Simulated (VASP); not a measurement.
CsNa4Mg3: relaxation of cell and atoms with PBE

The system is CsNa4Mg3.

```
CELL_PARAMETERS angstrom
5.88250 0.00000 0.00000
0.00000 5.88250 0.00000
0.00000 0.00000 5.88250
ATOMIC_POSITIONS crystal
Cs 0.00000 0.00000 0.00000
Na 0.50000 0.00000 0.00000
Na 0.00000 0.50000 0.00000
Na 0.00000 0.00000 0.50000
Na 0.50000 0.50000 0.50000
Mg 0.00000 0.50000 0.50000
Mg 0.50000 0.00000 0.50000
Mg 0.50000 0.50000 0.00000
```

The cell was generated, and may not be a known phase.

- Program: VASP 6.6.1
- Task: relaxation of cell and atoms
- Functional: PBE
- Potentials or basis: VASP PAW PBE potentials, release 64 (Cs_sv, Na_pv, Mg)
- Cutoff: 600 eV
- k mesh: 3 × 3 × 3
- Occupations: gaussian, width 0.2 eV
- Spin: no spin polarisation
- Dipole correction: no
- Further INCAR settings: ALGO = Normal; EDIFF = 1e-07; IBRION = 2; EDIFFG = -0.08; NSW = 36; ISIF = 3

| Item | Value |
| --- | --- |
| Relaxed volume | 39.73 Å³/atom |
| Relaxed cell | a = 6.825 Å, b = 6.825 Å, c = 6.825 Å, α = 90.00°, β = 90.00°, γ = 90.00° |
| Space group after relaxing (to 0.1 Å) | Pm-3m (No. 221) |
| Energy gained by relaxing | 236.7 meV/atom |
| Ionic steps | 5 |
| Pressure after relaxing | -0.2 GPa |
| Band gap on the k mesh | zero (an odd number of electrons rules out a gap without spin polarisation) |

The path:
```tsv
step	energy change (eV)	largest force (eV/Å)	pressure (GPa)	volume (Å³)
1	0.0000	0.0000	8.30	203.56
2	-1.3805	0.0000	3.11	244.89
3	-1.8261	0.0000	0.90	282.83
4	-1.6916	0.0000	-0.94	370.05
5	-1.8936	0.0000	-0.18	317.87
```

Final structure:
```cif
data_structure
_symmetry_space_group_name_H-M 'P 1'
_symmetry_Int_Tables_number 1
_cell_length_a 6.8247
_cell_length_b 6.8247
_cell_length_c 6.8247
_cell_angle_alpha 90.000
_cell_angle_beta 90.000
_cell_angle_gamma 90.000
_cell_volume 317.87
loop_
_atom_site_label
_atom_site_type_symbol
_atom_site_fract_x
_atom_site_fract_y
_atom_site_fract_z
_atom_site_occupancy
Cs1 Cs 0.00000 0.00000 0.00000 1
Na1 Na 0.50000 0.00000 0.00000 1
Na2 Na 0.00000 0.50000 0.00000 1
Na3 Na 0.00000 0.00000 0.50000 1
Na4 Na 0.50000 0.50000 0.50000 1
Mg1 Mg 0.00000 0.50000 0.50000 1
Mg2 Mg 0.50000 0.00000 0.50000 1
Mg3 Mg 0.50000 0.50000 0.00000 1
```

Levels at points of the mesh, in eV from the Fermi level:
| k point | band 17 | band 18 | band 19 | band 20 | band 21 | band 22 | band 23 | band 24 | band 25 | band 26 |
| --- | --- | --- | --- | --- | --- | --- | --- | --- | --- | --- |
| (0.00, 0.00, 0.00) | -3.91 | -1.60 | -1.60 | -0.29 | -0.29 | -0.29 | 0.85 | 1.95 | 1.95 | 1.95 |

Wall time 3.1 min on 1 thread of Intel Xeon 8481C, on a shared host, peak memory 0.34 GiB.

Caveat: the volume moved by over 15 % at a fixed basis, so the end points are rough; spin-orbit coupling is left out, which moves the levels of the heavy elements.
